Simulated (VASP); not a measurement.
Set up this calculation in VASP 6.6.1, as the native input.

```yaml
Task: single point
Functional: LDA
Potentials_or_basis: VASP PAW LDA potentials, release 64 (Tc_pv, Pd)
Cutoff: 500 eV
k_mesh: 5 × 5 × 5
Occupations: fermi-dirac, width 0.1 eV
Spin: no spin polarisation
Dipole_correction: no
Further_INCAR_settings: ALGO = Normal; EDIFF = 1e-06; NBANDS = 32
```

The structure of Tc3Pd lies in POSCAR:

```
Tc3Pd
1.0
    3.8054957900      0.0000000000      0.0000000000
    0.0000000000      3.8054957900      0.0000000000
    0.0000000000      0.0000000000      3.8054957900
Tc Pd
3 1
Direct
    0.0000000000      0.0000000000      0.0000000000
    0.0000000000      0.5000000000      0.5000000000
    0.5000000000      0.0000000000      0.5000000000
    0.5000000000      0.5000000000      0.0000000000
```

One way to write it, as run:

INCAR

```
SYSTEM = Tc3Pd
PREC = Accurate ; ENCUT = 500
EDIFF = 1E-6 ; ISMEAR = -1
SIGMA = 0.1 ; LREAL = .FALSE.
LASPH = .TRUE. ; NELM = 120
ALGO = Normal ; ISIF = 2
LWAVE = .FALSE. ; LCHARG = .FALSE.
NBANDS = 32 ; GGA_COMPAT = .FALSE.
```

KPOINTS

```
regular mesh
0
G
  5 5 5
  0 0 0
```

Potentials or basis: VASP PAW LDA potentials, release 64 (Tc_pv, Pd).

Launch:

```bash
$ cat potpaw_LDA.64/Tc_pv/POTCAR potpaw_LDA.64/Pd/POTCAR > POTCAR
$ mpirun -np 1 vasp_std > vasp.out
```

Results of the run:

```yaml
Pressure: 0.0 GPa
Band_gap_on_the_k_mesh: zero (an odd number of electrons rules out a gap without spin polarisation)
```

Run time: 14 s on 1 thread of Intel Xeon 8481C (shared host), peak memory 0.14 GiB.
